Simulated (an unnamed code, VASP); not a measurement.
Be: VASP beside the unnamed code

```
Be
1.0
     2.25461    0.00000    0.00000
    -1.12731    1.95255    0.00000
     0.00000    0.00000    7.17931
Be
4
Direct
  0.66667 0.33333 0.75000
  0.33333 0.66667 0.25000
  0.00000 0.00000 0.00000
  0.00000 0.00000 0.50000
```

Change from the starting cell: the structure that the rattled O type (P6_3/mmc, No. 194) fell into.

Alike in both runs: functional PBE; k mesh 24 × 24 × 8; occupations gaussian, width 0.1 eV; no spin polarisation.

The unnamed code relaxed the structure, and its values are those at the end. VASP's run is a single point on that final structure, the one shown.

|  | VASP | unnamed code |
| --- | --- | --- |
| version | VASP 6.6.1 | unnamed code |
| potentials or method | VASP PAW PBE potentials, release 64 (Be) | scalar-relativistic, plane waves, PAW |
| plane-wave cutoff (eV) | 520 | 420 |
| valence electrons in the cell | 8 | 8 |

|  | VASP | unnamed code | unnamed code less VASP |
| --- | --- | --- | --- |
| gap on the k mesh at the Fermi level (eV) | none | none | - |
| pressure (GPa) | 0.1 | 0.0 | -0.15 |

A gap of «none» marks a metal or a gap that the smearing closes.
